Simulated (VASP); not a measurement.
# Al in VASP: further runs

Al is run at these levels: PBE; tasks: single point, relaxation of cell and atoms.

All numbers are computed with VASP 6.6.1; they aren't measurements. Logs are shortened: lines on timing, memory, paths and dates and some standing lists are left out, and cuts for length are marked.

## 1. The cell of the first run

The typed cell holds 4 atoms: a = 9.255 Å, b = 2.805 Å, c = 2.897 Å, α = 90.00°, β = 90.00°, γ = 90.00°.

## 2. Single point, PBE

Input file INCAR:

```
PREC     = Accurate       # precision mode
ENCUT    = 520            # plane-wave cutoff, eV
EDIFF    = 1E-7           # SCF threshold, eV
ISMEAR   = 0              # smearing method
SIGMA    = 0.1            # smearing width, eV
LREAL    = False          # projectors in reciprocal space
LASPH    = True           # aspherical terms in the spheres
NELM     = 80             # most SCF steps
ALGO     = Normal         # electronic algorithm
ISIF     = 2              # what is computed and relaxed
LWAVE    = False          # write WAVECAR
LCHARG   = True           # write CHGCAR
GGA      = PE             # functional
LELF     = True           # ELF
LVHAR    = True         
NBANDS   = 14             # bands
```

Input file KPOINTS:

```
Automatic mesh
0
Gamma
  4 6 6
```

Input file POSCAR:

```
Al
1.0
    9.2549932551      0.0000000000      0.0000000000
    0.0000000000      2.8051472149      0.0000000000
    0.0000000000      0.0000000000      2.8968359739
Al
4
Direct
    0.7500000000      0.5000000000      0.4994819694
    0.2500000000      0.5000000000      0.5005180306
    0.0000000000      0.5000000000      0.0000000000
    0.5000000000      0.5000000000      0.0000000000
```

Potentials or basis: VASP PAW PBE potentials, release 64 (Al).

Launch:

```bash
cat potpaw_PBE.64/Al/POTCAR > POTCAR
mpirun -np 1 vasp_std > vasp.out
```

OUTCAR:

```text
PREC = Accurate
   ENCUT = 520
   EDIFF = 1E-7
   ISMEAR = 0
   LREAL = False
   LASPH = True
   NELM = 80
   ISIF = 2
   GGA = PE

 ion  position               nearest neighbor table
   1  0.750  0.500  0.499-   3 2.73   4 2.73   3 2.73   4 2.73
   2  0.250  0.500  0.501-   3 2.73   4 2.73   3 2.73   4 2.73
   3  0.000  0.500  0.000-   1 2.73   2 2.73   2 2.73   1 2.73
   4  0.500  0.500  0.000-   1 2.73   2 2.73   2 2.73   1 2.73

  LATTYP: Found a simple orthorhombic cell.
 ALAT       =     2.8051472149
 B/A-ratio  =     1.0326858992
 C/A-ratio  =     3.2992896793

  Lattice vectors:

 A1 = (   0.0000000000,   2.8051472149,   0.0000000000)
 A2 = (   0.0000000000,   0.0000000000,   2.8968359739)
 A3 = (   9.2549932551,   0.0000000000,   0.0000000000)

Analysis of symmetry for initial positions (statically):
=====================================================================
 Subroutine PRICEL returns:
 Original cell was already a primitive cell.

 Routine SETGRP: Setting up the symmetry group for a
 simple orthorhombic supercell.

 Subroutine GETGRP returns: Found  8 space group operations
 (whereof  4 operations were pure point group operations)
 out of a pool of  8 trial point group operations.

The static configuration has the point symmetry C_2h.
 The point group associated with its full space group is D_2h.

Analysis of symmetry for dynamics (positions and initial velocities):
=====================================================================
 Subroutine PRICEL returns:
 Original cell was already a primitive cell.

 Routine SETGRP: Setting up the symmetry group for a
 simple orthorhombic supercell.

 Subroutine GETGRP returns: Found  8 space group operations
 (whereof  4 operations were pure point group operations)
 out of a pool of  8 trial point group operations.

The dynamic configuration has the point symmetry C_2h.
 The point group associated with its full space group is D_2h.

 Subroutine INISYM returns: Found  8 space group operations
 (whereof  4 operations are pure point group operations),
 and found     1 'primitive' translations

----------------------------------------------------------------------------------------

                                     Primitive cell

  volume of cell :      75.2066

  direct lattice vectors                    reciprocal lattice vectors
     9.254993255  0.000000000  0.000000000     0.108049782  0.000000000  0.000000000
     0.000000000  2.805147215  0.000000000     0.000000000  0.356487529  0.000000000
     0.000000000  0.000000000  2.896835974     0.000000000  0.000000000  0.345204219

  length of vectors
     9.254993255  2.805147215  2.896835974     0.108049782  0.356487529  0.345204219

  position of ions in fractional coordinates (direct lattice)
     0.750000000  0.500000000  0.499481969
     0.250000000  0.500000000  0.500518031
     0.000000000  0.500000000  0.000000000
     0.500000000  0.500000000  0.000000000

  ion indices of the primitive-cell ions
   primitive index   ion index
                 1           1
                 2           2
                 3           3
                 4           4

----------------------------------------------------------------------------------------

 KPOINTS: Automatic mesh

Automatic generation of k-mesh.
 Grid dimensions read from file:
 generate k-points for:    4    6    6

 Generating k-lattice:

  Cartesian coordinates                     Fractional coordinates (reciprocal lattice)
     0.027012445  0.000000000  0.000000000     0.250000000  0.000000000  0.000000000
     0.000000000  0.059414588  0.000000000     0.000000000  0.166666667  0.000000000
     0.000000000  0.000000000  0.057534037     0.000000000  0.000000000  0.166666667

  Length of vectors
     0.027012445  0.059414588  0.057534037

  Shift w.r.t. Gamma in fractional coordinates (k-lattice)
     0.000000000  0.000000000  0.000000000

 Subroutine IBZKPT returns following result:
 ===========================================

 Found     48 irreducible k-points:

 Following reciprocal coordinates:
            Coordinates               Weight
  0.000000  0.000000  0.000000      1.000000
  0.250000  0.000000  0.000000      2.000000
  0.500000  0.000000  0.000000      1.000000
  0.000000  0.166667  0.000000      2.000000
  0.250000  0.166667  0.000000      4.000000
  0.500000  0.166667  0.000000      2.000000
[... 16 lines left out ...]
  0.250000  0.500000  0.166667      4.000000
  0.500000  0.500000  0.166667      2.000000
 [... further k-points ...]
   k-points           NKPTS =     48   k-points in BZ     NKDIM =     48   number of bands    NBANDS=     14
   number of dos      NEDOS =    301   number of ions     NIONS =      4
   total plane-waves  NPLWV =  40320
   dimension x,y,z NGX =    70 NGY =   24 NGZ =   24
   dimension x,y,z NGXF=   140 NGYF=   48 NGZF=   48
   ions per type =               4
   NGX,Y,Z   is equivalent  to a cutoff of  12.57, 14.22, 13.77 a.u.
   NGXF,Y,Z  is equivalent  to a cutoff of  25.15, 28.45, 27.55 a.u.
 SYSTEM =  unknown system
   PREC   = accura    normal or accurate (medium, high low for compatibility)
   ISTART =      0    job   : 0-new  1-cont  2-samecut
   ICHARG =      2    charge: 1-file 2-atom 10-const
   ISPIN  =      1    spin polarized calculation?
   LNONCOLLINEAR =      F non collinear calculations
   LSORBIT =      F    spin-orbit coupling
   LASPH  =      T    aspherical Exc in radial PAW
   ENCUT  =  520.0 eV  38.22 Ry    6.18 a.u.  17.21  5.22  5.39*2*pi/ulx,y,z
   NELM   =     80;   NELMIN=  2; NELMDL= -5     # of ELM steps
   EDIFF  = 0.1E-06   stopping-criterion for ELM
   LREAL  =      F    real-space projection
   EDIFFG = 0.1E-05   stopping-criterion for IOM
   NSW    =      0    number of steps for IOM
   IBRION =     -1    ionic relax: 0-MD 1-quasi-New 2-CG
   NFREE  =      0    steps in history (QN), initial steepest desc. (CG)
   ISIF   =      2    stress and relaxation
   ISYM   =      2    0-nonsym 1-usesym 2-fastsym
   POTIM  = 0.5000    time-step for ionic-motion
   TEBEG  =    0.0;   TEEND  =   0.0 temperature during run
   PSTRESS=    0.0 pullay stress
   NELECT =      12.0000    total number of electrons
   NUPDOWN=      -1.0000    fix difference up-down
   EMIN   =  10.00;   EMAX   =-10.00  energy-range for DOS
   EFERMI =   0.00;   METHOD = LEGACY
   ISMEAR =     0;   SIGMA  =   0.10  broadening in eV -4-tet -1-fermi 0-gaus
   EFERMI_NEDOS =   21; number of points for ismear=-14 and -15
   IALGO  =     38    algorithm
   IMIX   =      4    mixing-type and parameters
     AMIX     =   0.40;   BMIX     =  1.00
     AMIX_MAG =   1.60;   BMIX_MAG =  1.00
  volume/ion in A,a.u.               =      18.80       126.88
  Fermi-wavevector in a.u.,A,eV,Ry     =   0.887939  1.677962 10.727330  0.788436
  Thomas-Fermi vector in A             =   2.009304
   LORBIT       =      0    0 simple, 1 ext, 2 COOP (PROOUT), +10 PAW based schemes
   GGA     = PE    functional components
   LHFCALC =     F    Hartree Fock is set to
   AEXX    =    0.0000 exact exchange contribution
   IVDW    =     0    specifies the selected vdW correction
   LEPSILON=     F    determine dielectric tensor
   LRPA    =     F    only Hartree local field effects (RPA)
 non-spin polarized calculation
 Gauss-broadening in eV      SIGMA  =   0.10
  energy-cutoff  :      520.00
  volume of cell :       75.21
 maximum number of plane-waves:      2050
 NGX is ok and might be reduce to    70

 number of electron      12.0000000 magnetization

 Free energy of the ion-electron system (eV)
  ---------------------------------------------------
  ext. energy  EPLUGINS =         0.00000000
  ---------------------------------------------------
  free energy    TOTEN  =       -14.08844096 eV

  energy without entropy =      -14.08165761  energy(sigma->0) =      -14.08504928

 E-fermi :   6.3797     XC(G=0):  -9.6862

 val. band max:        6.3399762654   @ k =   0.0000   0.3333   0.3333
 cond. band min:       6.4143820046   @ k =   0.0000   0.3333   0.3333
 fundamental gap:      0.0744057392
 Fermi energy:         6.3797022560

 k-point     1 :       0.0000    0.0000    0.0000
  band No.  band energies     occupation
      1      -3.6561      2.00000
      2      -1.9402      2.00000
      3      -1.9402      2.00000
      4       2.8585      2.00000
      5       3.3307      2.00000
      6      10.9441      0.00000
      7      10.9441      0.00000
      8      12.5765      0.00000
      9      13.2802      0.00000
     10      13.7896      0.00000
     11      13.9201      0.00000
     12      14.0387      0.00000
     13      14.0387      0.00000
     14      14.2885      0.00000

 k-point     2 :       0.2500    0.0000    0.0000
  band No.  band energies     occupation
      1      -3.5483      2.00000
      2      -2.6882      2.00000
      3      -0.9846      2.00000
      4       1.5250      2.00000
      5       4.8491      2.00000
      6       8.8082      0.00000
      7      12.6677      0.00000
      8      12.8178      0.00000
      9      13.3530      0.00000
     10      13.3983      0.00000
     11      13.7722      0.00000
     12      13.8801      0.00000
     13      14.0123      0.00000
     14      14.7501      0.00000

 k-point     3 :       0.5000    0.0000    0.0000
  band No.  band energies     occupation
      1      -3.2251      2.00000
      2      -3.2251      2.00000
      3       0.1735      2.00000
      4       0.1735      2.00000
      5       6.7513      0.00000
      6       6.7513      0.00000
      7      12.9415      0.00000
      8      12.9415      0.00000
      9      13.5621      0.00000
     10      13.5621      0.00000
     11      13.6208      0.00000
     12      13.6208      0.00000
     13      14.2888      0.00000
     14      14.2888      0.00000

 k-point     4 :       0.0000    0.1667    0.0000
  band No.  band energies     occupation
      1      -3.1470      2.00000
      2      -1.4363      2.00000
      3      -1.4363      2.00000
      4       3.3156      2.00000
      5       3.8404      2.00000
      6       8.8614      0.00000
      7       9.9616      0.00000
      8       9.9616      0.00000
      9      12.2130      0.00000
     10      12.2130      0.00000
     11      13.0095      0.00000
     12      13.0366      0.00000
     13      14.4653      0.00000
     14      14.4653      0.00000

 k-point     5 :       0.2500    0.1667    0.0000
  band No.  band energies     occupation
      1      -3.0394      2.00000
      2      -2.1819      2.00000
      3      -0.4841      2.00000
      4       2.0130      2.00000
      5       5.3211      2.00000
      6       8.9504      0.00000
      7       9.0697      0.00000
      8       9.6109      0.00000
      9      11.6049      0.00000
     10      12.8121      0.00000
     11      13.1004      0.00000
[... 276 lines left out ...]
 k-point    22 :       0.0000    0.5000    0.1667
  band No.  band energies     occupation
      1       0.6552      2.00000
      2       2.2866      2.00000
      3       2.3279      2.00000
      4       2.3279      2.00000
      5       3.9017      2.00000
      6       3.9017      2.00000
      7       6.3250      1.56103
      8       7.9661      0.00000
      9       8.1873      0.00000
     10       9.6389      0.00000
     11      12.2493      0.00000
     12      13.0515      0.00000
     13      13.0515      0.00000
     14      14.0264      0.00000

 k-point    23 :       0.2500    0.5000    0.1667
  band No.  band energies     occupation
      1       0.7611      2.00000
      2       1.6022      2.00000
      3       2.3879      2.00000
      4       3.1969      2.00000
      5       3.2446      2.00000
      6       4.8016      2.00000
      7       5.5221      2.00000
      8       7.0981      0.00000
      9       9.1201      0.00000
     10      10.6615      0.00000
     11      12.0175      0.00000
     12      12.3891      0.00000
     13      13.7495      0.00000
     14      13.9152      0.00000

 k-point    24 :       0.5000    0.5000    0.1667
  band No.  band energies     occupation
      1       1.0779      2.00000
      2       1.0779      2.00000
      3       2.6916      2.00000
      4       2.6916      2.00000
      5       4.3314      2.00000
      6       4.3314      2.00000
      7       5.8839      2.00000
      8       5.8839      2.00000
      9      10.6415      0.00000
     10      10.6415      0.00000
     11      12.2759      0.00000
     12      12.2759      0.00000
     13      12.8659      0.00000
     14      12.8659      0.00000

 [... further k-points ...]

------------------------ aborting loop because EDIFF is reached ----------------------------------------

  FORCE on cell =-STRESS in cart. coord.  units (eV):
  Direction    XX          YY          ZZ          XY          YZ          ZX
  --------------------------------------------------------------------------------------
  -------------------------------------------------------------------------------------
  Total        0.1440766     -0.0394363      0.1041231      0.0000000      0.0000000      0.0000000
  in kB        3.0693643     -0.8401379      2.2182068      0.0000000      0.0000000      0.0000000
  external PRESSURE =       1.4824777 kB  Pullay stress =       0.0000000 kB

 VOLUME and BASIS-vectors are now :
 -----------------------------------------------------------------------------
  energy-cutoff  :      520.00
  volume of cell :       75.21
      direct lattice vectors                 reciprocal lattice vectors
     9.254993255  0.000000000  0.000000000     0.108049782  0.000000000  0.000000000
     0.000000000  2.805147215  0.000000000     0.000000000  0.356487529  0.000000000
     0.000000000  0.000000000  2.896835974     0.000000000  0.000000000  0.345204219

 POSITION                                       TOTAL-FORCE (eV/Angst)
 -----------------------------------------------------------------------------------
      6.94124      1.40257      1.44692         0.000000     -0.000000      0.002662
      2.31375      1.40257      1.44992        -0.000000      0.000000     -0.002662
      0.00000      1.40257      0.00000        -0.000000      0.000000      0.000000
      4.62750      1.40257      0.00000        -0.000000      0.000000      0.000000
 -----------------------------------------------------------------------------------
    total drift:                               -0.000000      0.000000     -0.000000

  FREE ENERGIE OF THE ION-ELECTRON SYSTEM (eV)
  ---------------------------------------------------
  free  energy   TOTEN  =       -14.0884409556 eV

  energy  without entropy=      -14.0816576132  energy(sigma->0) =      -14.08504928
```

It took 28 s on 1 thread of Intel Xeon Platinum 8488C (Sapphire Rapids), shared host; peak memory 0.19 GiB.

What came out:

```yaml
Free_energy: -14.0884 eV
Pressure: 0.1 GPa
Band_gap_on_the_k_mesh: zero (bands 6 and 7 overlap by 6.55 eV)
```

Forces on the atoms (eV/Å):
```
Al   0.000  0.000  0.003
Al   0.000  0.000 -0.003
Al   0.000  0.000  0.000
Al   0.000  0.000  0.000
```

Caveat: the k points lie up to 0.37 Å⁻¹ apart, too coarse for converged energies and pressures of a metal.

## 3. Relaxation of cell and atoms, PBE

Input file INCAR:

```
  PREC = Accurate
  ENCUT = 600
  EDIFF = 1E-6
  ISMEAR = 0
  SIGMA = 0.1
  LREAL = F
  LASPH = T
  NELM = 60
  ALGO = Fast
  ISIF = 3
  LWAVE = F
  LCHARG = F
  GGA = PE
  IBRION = 2
  NSW = 100
  EDIFFG = -0.01
```

Input file KPOINTS:

```
Automatic mesh
0
Gamma
  22 22 20
```

Input file POSCAR:

```
Al
1.0
    1.4484179869     -2.3137483138      0.0000000000
    1.4484179869      2.3137483138      0.0000000000
    0.0000000000      0.0000000000      2.8051472149
Al
1
Direct
    0.0000000000      0.0000000000      0.5000000000
```

Potentials or basis: VASP PAW PBE potentials, release 64 (Al).

Launch:

```bash
cat potpaw_PBE.64/Al/POTCAR > POTCAR
mpirun -np 1 vasp_std > vasp.out
```

Wall time 3.2 min (1 thread of Intel Xeon Platinum 8488C (Sapphire Rapids), shared host); peak memory 0.31 GiB.

It converged, with:

```yaml
Free_energy: -3.5284 eV
Relaxed_volume: 18.77 Å³/atom
Relaxed_cell: a = 2.780 Å, b = 2.780 Å, c = 2.805 Å, α = 90.00°, β = 90.00°, γ = 120.01°
Space_group_after_relaxing_to_0.1_Å: P6/mmm (No. 191)
Energy_gained_by_relaxing: 9.8 meV/atom
Ionic_steps: 7
Pressure_after_relaxing: 0.0 GPa
Band_gap_on_the_k_mesh: zero (an odd number of electrons rules out a gap without spin polarisation)
```

Stress tensor (GPa, compression positive):
```
 0.04  0.00  0.00
 0.00  0.03  0.00
 0.00  0.00 -0.06
```

Step by step:
```tsv
step	energy change (eV)	largest force (eV/Å)	pressure (GPa)	volume (Å³)
1	0.0000	0.0000	0.19	18.80
2	-0.0051	0.0000	-0.17	18.86
3	-0.0087	0.0000	-0.51	18.93
4	-0.0074	0.0000	-0.83	19.04
5	-0.0093	0.0000	-0.68	18.97
6	-0.0096	0.0000	0.36	18.67
7	-0.0098	0.0000	0.00	18.77
```

Final structure:
```
Al
1.0
     1.38970   -2.40757    0.00000
     1.38970    2.40757    0.00000
     0.00000    0.00000    2.80516
Al
1
Direct
  0.00000 0.00000 0.50000
```

Levels at points of the mesh, in eV from the Fermi level:
| k point | band 1 | band 2 | band 3 | band 4 | band 5 |
| --- | --- | --- | --- | --- | --- |
| (0.00, 0.00, 0.00) | -10.12 | 7.34 | 7.46 | 12.97 | 13.06 |
| (0.50, 0.00, 0.00) | -3.92 | -3.84 | 7.64 | 7.77 | 12.69 |
| (0.50, 0.50, 0.00) | -3.92 | -3.84 | 7.64 | 7.77 | 12.68 |
| (0.00, 0.00, 0.50) | -6.29 | -4.64 | 15.06 | 15.07 | 16.22 |
| (0.50, 0.00, 0.50) | -0.86 | 0.57 | 0.66 | 2.37 | 10.68 |
| (0.50, 0.50, 0.50) | -0.86 | 0.57 | 0.66 | 2.37 | 10.68 |

The gap in the log of VASP goes by the Fermi energy; the results here count the filled bands.